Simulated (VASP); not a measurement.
Write the native input for VASP 6.6.1 that does the following.

* Task: electric field gradients
* Functional: PBE
* Potentials or basis: VASP PAW PBE potentials, release 64 (Cd)
* Cutoff: 520 eV
* k mesh: 14 × 14 × 14
* Occupations: fermi-dirac, width 0.03 eV
* Spin: no spin polarisation
* Dipole correction: no
* Further INCAR settings: ALGO = Normal; EDIFF = 1e-08; NBANDS = 12

The structure of Cd lies in POSCAR:

```
Cd
1.0
    0.0000000000      2.2936440592      2.2936440592
    2.2936440592      0.0000000000      2.2936440592
    2.2936440592      2.2936440592      0.0000000000
Cd
1
Direct
    0.0000000000      0.0000000000      0.0000000000
```

This isn't the form of Cd at room conditions, which is hcp.

The input as run:

INCAR

```
SYSTEM = Cd
PREC = Accurate
ENCUT = 520
EDIFF = 1E-8
ISMEAR = -1
SIGMA = 0.03
LREAL = .FALSE.
LASPH = .TRUE.
NELM = 60
ALGO = Normal
ISIF = 2
LWAVE = .FALSE.
LCHARG = .FALSE.
GGA = PE
LEFG = .TRUE.
NBANDS = 12
```

KPOINTS

```
regular mesh
0
G
  14 14 14
  0 0 0
```

Potentials or basis: VASP PAW PBE potentials, release 64 (Cd).

The run is started by

```console
$ cat potpaw_PBE.64/Cd/POTCAR > POTCAR
$ mpirun -np 1 vasp_std > vasp.out
```

It gave:

```
Pressure                                : -2.0 GPa
Band gap on the k mesh                  : zero (bands 6 and 7 overlap by 2.87 eV)
Largest electric field gradient by atom : under 0.05 V/Å² on every atom
```

It took 39 s on 1 thread of AMD EPYC 7R13, on a shared host, peak memory 0.13 GiB.
